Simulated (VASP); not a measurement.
A run of VASP 6.6.1:

Contents of INCAR:

```
SYSTEM = Ni
PREC     = Accurate       ! precision mode
ENCUT    = 520            ! plane-wave cutoff, eV
EDIFF    = 1E-7           ! SCF threshold, eV
ISMEAR   = -1             ! smearing method
SIGMA    = 0.05           ! smearing width, eV
LREAL    = .FALSE.        ! projectors in reciprocal space
LASPH    = .TRUE.         ! aspherical terms in the spheres
NELM     = 150            ! most SCF steps
ALGO     = Normal         ! electronic algorithm
ISIF     = 2              ! what is computed and relaxed
LWAVE    = .FALSE.        ! write WAVECAR
LCHARG   = .FALSE.        ! write CHGCAR
ISPIN    = 2              ! spin polarisation
MAGMOM   = 1 1 1 1 1      ! initial moments
LORBIT   = 11             ! projections on sites
LMAXMIX  = 4              ! l up to which the mixer works
LDIPOL   = .TRUE.       
IDIPOL   = 3            
DIPOL    = 0.5 0.5 0.500
GGA      = PE             ! functional
EFIELD   = -0.2         
NBANDS   = 37             ! bands
```

File KPOINTS:

```
regular mesh
0
G
  15 10 1
  0 0 0
```

POSCAR

```
Ni
1.0
    2.4880369585      0.0000000000      0.0000000000
    0.0000000000      3.5186156104      0.0000000000
    0.0000000000      0.0000000000     20.9761000000
Ni
5
Direct
    0.0000000000      0.0000000000      0.3860411596
    0.5000000000      0.5000000000      0.4386670484
    0.0000000000      0.0000000000      0.5000002611
    0.5000000000      0.5000000000      0.5613327404
    0.0000000000      0.0000000000      0.6139587904
```

Potentials or basis: VASP PAW PBE potentials, release 64 (Ni).

Run with:

```bash
$ cat potpaw_PBE.64/Ni/POTCAR > POTCAR
$ mpirun -np 1 vasp_std > vasp.out
```

Hardware: 1 thread of Intel Xeon 6975P-C (shared host).

**Question.** Estimate the wall time of this run.

**Answer.** Run time: 37 min on 1 thread of Intel Xeon 6975P-C, with other jobs on the host, peak memory 0.64 GiB. Counts: scf iterations 45, k points 48.
